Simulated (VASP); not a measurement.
# Na2V2Te3 (R-3m) in VASP: single point with PBE

Aim: the single point of Na2V2Te3 with PBE.

Program: VASP 6.6.1. These are calculated values, not measurements. Logs are shortened: lines on timing, memory, paths and dates and some standing lists are left out, and cuts for length are marked.

### 1 The cell of the first run

Symmetry: R-3m, No. 166, trigonal system. The conventional cell has a = 8.300 Å, b = 8.300 Å, c = 13.760 Å, α = 90.00°, β = 90.00°, γ = 120.00°. Na (site symmetry -3m) has 8 V at 3.71 to 4.87 Å and 6 Te at 4.15 Å within 4.9 Å. Na (site symmetry -3m) has 2 V at 3.17 Å and 6 Te at 3.32 Å within 4.2 Å. Within 3.4 Å of V (site symmetry 3m) lie 3 Te at 2.55 Å and 1 Na at 3.17 Å. Within 3.4 Å of Te (site symmetry 2/m) lie 2 V at 2.55 Å and 2 Na at 3.32 Å.

The cell was generated, and may not be a known phase.

### 2 Single point, PBE, collinear spin, ferromagnetic start

INCAR reads:

```
  PREC = Accurate
  ENCUT = 520
  EDIFF = 1E-6
  ISMEAR = 0
  SIGMA = 0.2
  LREAL = F
  LASPH = T
  NELM = 150
  ALGO = Fast
  ISIF = 2
  LWAVE = F
  LCHARG = F
  ISPIN = 2
  MAGMOM = 0 0 2 2 0 0 0
  LORBIT = 11
  LMAXMIX = 4
  GGA = PE
  NBANDS = 42
```

KPOINTS reads:

```
regular mesh
0
Gamma
  3 3 3
```

POSCAR reads:

```
Na2V2Te3
1.0
    4.1500133669      2.3960113345      4.5867972197
   -4.1500133669      2.3960113345      4.5867972197
    0.0000000000     -4.7920226690      4.5867972197
Na V Te
2 2 3
Direct
    0.0000000000      0.0000000000      0.0000000000
    0.5000000000      0.5000000000      0.5000000000
    0.2698383864      0.2698383864      0.2698383864
    0.7301616136      0.7301616136      0.7301616136
    0.5000000000      0.5000000000      0.0000000000
    0.0000000000      0.5000000000      0.5000000000
    0.5000000000      0.0000000000      0.5000000000
```

Potentials or basis: VASP PAW PBE potentials, release 64 (Na_pv, V_sv, Te).

Launch:

```bash
cat potpaw_PBE.64/Na_pv/POTCAR potpaw_PBE.64/V_sv/POTCAR potpaw_PBE.64/Te/POTCAR > POTCAR
mpirun -np 1 vasp_std > vasp.out
```

OUTCAR:

```text
PREC = Accurate
   ENCUT = 520
   EDIFF = 1E-6
   ISMEAR = 0
   LREAL = F
   LASPH = T
   NELM = 150
   ISIF = 2
   ISPIN = 2
   LORBIT = 11
   GGA = PE

 ion  position               nearest neighbor table
   1  0.000  0.000  0.000-
   2  0.500  0.500  0.500-
   3  0.270  0.270  0.270-   5 2.55   6 2.55   7 2.55
   4  0.730  0.730  0.730-   5 2.55   6 2.55   7 2.55
   5  0.500  0.500  0.000-   3 2.55   4 2.55
   6  0.000  0.500  0.500-   3 2.55   4 2.55
   7  0.500  0.000  0.500-   3 2.55   4 2.55

  LATTYP: Found a trigonal (rhomboedric) cell.
 ALAT       =     6.6334146558
 COS(alpha) =     0.2171930103

  Lattice vectors:

 A1 = (   4.1500133669,   2.3960113345,   4.5867972197)
 A2 = (  -4.1500133669,   2.3960113345,   4.5867972197)
 A3 = (   0.0000000000,  -4.7920226690,   4.5867972197)

Analysis of symmetry for initial positions (statically):
=====================================================================
 Subroutine PRICEL returns:
 Original cell was already a primitive cell.

 Routine SETGRP: Setting up the symmetry group for a
 trigonal (rhombohedral) supercell.

 Subroutine GETGRP returns: Found 12 space group operations
 (whereof 12 operations were pure point group operations)
 out of a pool of 12 trial point group operations.

The static configuration has the point symmetry D_3d.

Analysis of symmetry for dynamics (positions and initial velocities):
=====================================================================
 Subroutine PRICEL returns:
 Original cell was already a primitive cell.

 Routine SETGRP: Setting up the symmetry group for a
 trigonal (rhombohedral) supercell.

 Subroutine GETGRP returns: Found 12 space group operations
 (whereof 12 operations were pure point group operations)
 out of a pool of 12 trial point group operations.

The dynamic configuration has the point symmetry D_3d.

Analysis of structural, dynamic, and magnetic symmetry:
=====================================================================
 Subroutine PRICEL returns:
 Original cell was already a primitive cell.

 Routine SETGRP: Setting up the symmetry group for a
 trigonal (rhombohedral) supercell.

 Subroutine GETGRP returns: Found 12 space group operations
 (whereof 12 operations were pure point group operations)
 out of a pool of 12 trial point group operations.

The overall configuration has the point symmetry D_3d.

 Subroutine INISYM returns: Found 12 space group operations
 (whereof 12 operations are pure point group operations),
 and found     1 'primitive' translations

----------------------------------------------------------------------------------------

                                     Primitive cell

  volume of cell :     273.6523

  direct lattice vectors                    reciprocal lattice vectors
     4.150013367  2.396011334  4.586797220     0.120481540  0.069560049  0.072672350
    -4.150013367  2.396011334  4.586797220    -0.120481540  0.069560049  0.072672350
     0.000000000 -4.792022669  4.586797220     0.000000000 -0.139120099  0.072672350

  length of vectors
     6.633414656  6.633414656  6.633414656     0.156957549  0.156957549  0.156957549

  position of ions in fractional coordinates (direct lattice)
     0.000000000  0.000000000  0.000000000
     0.500000000  0.500000000  0.500000000
     0.269838386  0.269838386  0.269838386
     0.730161614  0.730161614  0.730161614
     0.500000000  0.500000000  0.000000000
     0.000000000  0.500000000  0.500000000
     0.500000000  0.000000000  0.500000000

  ion indices of the primitive-cell ions
   primitive index   ion index
                 1           1
                 2           2
                 3           3
                 4           4
                 5           5
                 6           6
                 7           7

----------------------------------------------------------------------------------------

 KPOINTS: regular mesh

Automatic generation of k-mesh.
 Grid dimensions read from file:
 generate k-points for:    3    3    3

 Generating k-lattice:

  Cartesian coordinates                     Fractional coordinates (reciprocal lattice)
     0.040160513  0.023186683  0.024224117     0.333333333 -0.000000000  0.000000000
    -0.040160513  0.023186683  0.024224117    -0.000000000  0.333333333  0.000000000
     0.000000000 -0.046373366  0.024224117     0.000000000  0.000000000  0.333333333

  Length of vectors
     0.052319183  0.052319183  0.052319183

  Shift w.r.t. Gamma in fractional coordinates (k-lattice)
     0.000000000  0.000000000  0.000000000

 Subroutine IBZKPT returns following result:
 ===========================================

 Found      6 irreducible k-points:

 Following reciprocal coordinates:
            Coordinates               Weight
  0.000000  0.000000  0.000000      1.000000
  0.333333  0.000000  0.000000      6.000000
  0.333333  0.333333  0.000000      6.000000
 -0.333333  0.333333  0.000000      6.000000
  0.333333  0.333333  0.333333      2.000000
 -0.333333  0.333333  0.333333      6.000000
   k-points           NKPTS =      6   k-points in BZ     NKDIM =      6   number of bands    NBANDS=     42
   number of dos      NEDOS =    301   number of ions     NIONS =      7
   total plane-waves  NPLWV = 125000
   dimension x,y,z NGX =    50 NGY =   50 NGZ =   50
   dimension x,y,z NGXF=   100 NGYF=  100 NGZF=  100
   ions per type =               2   2   3
   NGX,Y,Z   is equivalent  to a cutoff of  12.53, 12.53, 12.53 a.u.
   NGXF,Y,Z  is equivalent  to a cutoff of  25.06, 25.06, 25.06 a.u.
 SYSTEM =  unknown system
   PREC   = accura    normal or accurate (medium, high low for compatibility)
   ISTART =      0    job   : 0-new  1-cont  2-samecut
   ICHARG =      2    charge: 1-file 2-atom 10-const
   ISPIN  =      2    spin polarized calculation?
   LNONCOLLINEAR =      F non collinear calculations
   LSORBIT =      F    spin-orbit coupling
   LASPH  =      T    aspherical Exc in radial PAW
   ENCUT  =  520.0 eV  38.22 Ry    6.18 a.u.  12.33 12.33 12.33*2*pi/ulx,y,z
   NELM   =    150;   NELMIN=  2; NELMDL= -5     # of ELM steps
   EDIFF  = 0.1E-05   stopping-criterion for ELM
   LREAL  =      F    real-space projection
   EDIFFG = 0.1E-04   stopping-criterion for IOM
   NSW    =      0    number of steps for IOM
   IBRION =     -1    ionic relax: 0-MD 1-quasi-New 2-CG
   NFREE  =      0    steps in history (QN), initial steepest desc. (CG)
   ISIF   =      2    stress and relaxation
   ISYM   =      2    0-nonsym 1-usesym 2-fastsym
   POTIM  = 0.5000    time-step for ionic-motion
   TEBEG  =    0.0;   TEEND  =   0.0 temperature during run
   PSTRESS=    0.0 pullay stress
   NELECT =      58.0000    total number of electrons
   NUPDOWN=      -1.0000    fix difference up-down
   EMIN   =  10.00;   EMAX   =-10.00  energy-range for DOS
   EFERMI =   0.00;   METHOD = LEGACY
   ISMEAR =     0;   SIGMA  =   0.20  broadening in eV -4-tet -1-fermi 0-gaus
   EFERMI_NEDOS =   21; number of points for ismear=-14 and -15
   IALGO  =     68    algorithm
   IMIX   =      4    mixing-type and parameters
     AMIX     =   0.40;   BMIX     =  1.00
     AMIX_MAG =   1.60;   BMIX_MAG =  1.00
  volume/ion in A,a.u.               =      39.09       263.81
  Fermi-wavevector in a.u.,A,eV,Ry     =   0.976078  1.844520 12.962650  0.952728
  Thomas-Fermi vector in A             =   2.106668
   LORBIT       =     11    0 simple, 1 ext, 2 COOP (PROOUT), +10 PAW based schemes
   GGA     = PE    functional components
   LHFCALC =     F    Hartree Fock is set to
   AEXX    =    0.0000 exact exchange contribution
   IVDW    =     0    specifies the selected vdW correction
   LEPSILON=     F    determine dielectric tensor
   LRPA    =     F    only Hartree local field effects (RPA)
 spin polarized calculation
 RMM-DIIS sequential band-by-band and
 Gauss-broadening in eV      SIGMA  =   0.20
  energy-cutoff  :      520.00
  volume of cell :      273.65
 maximum number of plane-waves:      7397
 NGX is ok and might be reduce to    50

 number of electron      57.9999980 magnetization       5.9881162

 Free energy of the ion-electron system (eV)
  ---------------------------------------------------
  ext. energy  EPLUGINS =         0.00000000
  ---------------------------------------------------
  free energy    TOTEN  =       -29.73089987 eV

  energy without entropy =      -29.64970033  energy(sigma->0) =      -29.69030010

 E-fermi :   2.4322     XC(G=0):  -7.2757

 val. band max:        2.3935466524   @ k =   0.3333   0.0000   0.0000
 cond. band min:       2.4499974343   @ k =   0.3333   0.3333   0.0000
 fundamental gap:      0.0564507819
 Fermi energy:         2.4321777609

 spin component 1

 k-point     1 :       0.0000    0.0000    0.0000
  band No.  band energies     occupation
      1     -62.6952      1.00000
      2     -62.6948      1.00000
      3     -36.6282      1.00000
      4     -36.6282      1.00000
      5     -36.6259      1.00000
      6     -36.6259      1.00000
[... 33 lines left out ...]
     40       5.1715      0.00000
     41       5.6452      0.00000

 k-point     2 :       0.3333    0.0000    0.0000
  band No.  band energies     occupation
      1     -62.6951      1.00000
      2     -62.6949      1.00000
      3     -36.6282      1.00000
      4     -36.6277      1.00000
      5     -36.6265      1.00000
      6     -36.6260      1.00000
[... 165 lines left out ...]
     40       6.5108      0.00000
     41       6.5134      0.00000

 k-point     6 :      -0.3333    0.3333    0.3333
  band No.  band energies     occupation
      1     -62.6951      1.00000
      2     -62.6949      1.00000
      3     -36.6282      1.00000
      4     -36.6277      1.00000
      5     -36.6265      1.00000
      6     -36.6260      1.00000
[... 33 lines left out ...]
     40       6.1248      0.00000
     41       6.4273      0.00000
 Fermi energy:         2.4321777609

 spin component 2

 k-point     1 :       0.0000    0.0000    0.0000
  band No.  band energies     occupation
      1     -60.2741      1.00000
      2     -60.2737      1.00000
      3     -34.3613      1.00000
      4     -34.3613      1.00000
      5     -34.3588      1.00000
      6     -34.3588      1.00000
[... 33 lines left out ...]
     40       6.4042      0.00000
     41       6.5070      0.00000

 k-point     2 :       0.3333    0.0000    0.0000
  band No.  band energies     occupation
      1     -60.2740      1.00000
      2     -60.2738      1.00000
      3     -34.3612      1.00000
      4     -34.3607      1.00000
      5     -34.3594      1.00000
      6     -34.3589      1.00000
[... 165 lines left out ...]
     40       6.5696      0.00000
     41       6.7176      0.00000

 k-point     6 :      -0.3333    0.3333    0.3333
  band No.  band energies     occupation
      1     -60.2740      1.00000
      2     -60.2738      1.00000
      3     -34.3612      1.00000
      4     -34.3607      1.00000
      5     -34.3594      1.00000
      6     -34.3589      1.00000
[... 33 lines left out ...]
     40       6.5013      0.00000
     41       6.5820      0.00000
 [bands above 41 left out]

------------------------ aborting loop because EDIFF is reached ----------------------------------------

  FORCE on cell =-STRESS in cart. coord.  units (eV):
  Direction    XX          YY          ZZ          XY          YZ          ZX
  --------------------------------------------------------------------------------------
  -------------------------------------------------------------------------------------
  Total        0.8883257      0.8883257      0.0810638     -0.0000000      0.0000000      0.0000000
  in kB        5.2009615      5.2009615      0.4746119     -0.0000000      0.0000000      0.0000000
  external PRESSURE =       3.6255116 kB  Pullay stress =       0.0000000 kB

 VOLUME and BASIS-vectors are now :
 -----------------------------------------------------------------------------
  energy-cutoff  :      520.00
  volume of cell :      273.65
      direct lattice vectors                 reciprocal lattice vectors
     4.150013367  2.396011334  4.586797220     0.120481540  0.069560049  0.072672350
    -4.150013367  2.396011334  4.586797220    -0.120481540  0.069560049  0.072672350
     0.000000000 -4.792022669  4.586797220     0.000000000 -0.139120099  0.072672350

 POSITION                                       TOTAL-FORCE (eV/Angst)
 -----------------------------------------------------------------------------------
      0.00000      0.00000      0.00000        -0.000000      0.000000      0.000000
      0.00000      0.00000      6.88020         0.000000      0.000000     -0.000000
      0.00000      0.00000      3.71308        -0.000000     -0.000000      0.038400
      0.00000      0.00000     10.04731        -0.000000     -0.000000     -0.038400
      0.00000      2.39601      4.58680        -0.000000      0.000000     -0.000000
     -2.07501     -1.19801      4.58680        -0.000000      0.000000      0.000000
      2.07501     -1.19801      4.58680        -0.000000      0.000000      0.000000
 -----------------------------------------------------------------------------------
    total drift:                                0.000000     -0.000000      0.000000

  FREE ENERGIE OF THE ION-ELECTRON SYSTEM (eV)
  ---------------------------------------------------
  free  energy   TOTEN  =       -29.7308998653 eV

  energy  without entropy=      -29.6497003283  energy(sigma->0) =      -29.69030010

 total charge

# of ion       s       p       d       tot
------------------------------------------
    1        0.035   5.952   0.000   5.987
    2        0.055   5.975   0.000   6.030
    3        2.217   6.111   3.140  11.467
    4        2.217   6.111   3.140  11.467
    5        1.351   2.093   0.027   3.471
    6        1.351   2.093   0.027   3.471
    7        1.351   2.093   0.027   3.471
--------------------------------------------------
tot          8.578  30.428   6.360  45.366

 magnetization (x)

# of ion       s       p       d       tot
------------------------------------------
    1        0.022   0.005   0.000   0.028
    2        0.007   0.002   0.000   0.009
    3        0.042   0.028   2.429   2.499
    4        0.042   0.028   2.429   2.499
    5       -0.007  -0.136   0.022  -0.122
    6       -0.007  -0.136   0.022  -0.122
    7       -0.007  -0.136   0.022  -0.122
--------------------------------------------------
tot          0.091  -0.345   4.922   4.668
```

Wall time 4.5 min (1 thread of AMD EPYC 7R43 (Zen 3), shared host); peak memory 0.46 GiB.

What came out:

| Property | Result |
| --- | --- |
| Free energy | -29.7309 eV |
| Pressure | 0.4 GPa |
| Largest force | 0.038 eV/Å |
| Band gap on the k mesh | zero (filled and empty bands overlap) |
| Net moment | 5.99 μB per cell |
| Site moments | Na +0.03, +0.01; V +2.50; Te -0.12 μB |
| Valence electrons inside the program's atomic spheres | Na 5.99, 6.03; V 11.47; Te 3.47 |

Forces on the atoms (eV/Å):
```
Na   0.000  0.000  0.000
Na   0.000  0.000  0.000
V    0.000  0.000  0.038
V    0.000  0.000 -0.038
Te   0.000  0.000  0.000
Te   0.000  0.000  0.000
Te   0.000  0.000  0.000
```

Stress tensor (GPa, compression positive):
```
0.52 0.00 0.00
0.00 0.52 0.00
0.00 0.00 0.05
```

Caveat: spin-orbit coupling is left out, which moves the levels of the heavy elements.

The gap in the log of VASP goes by the Fermi energy; the results here count the filled bands.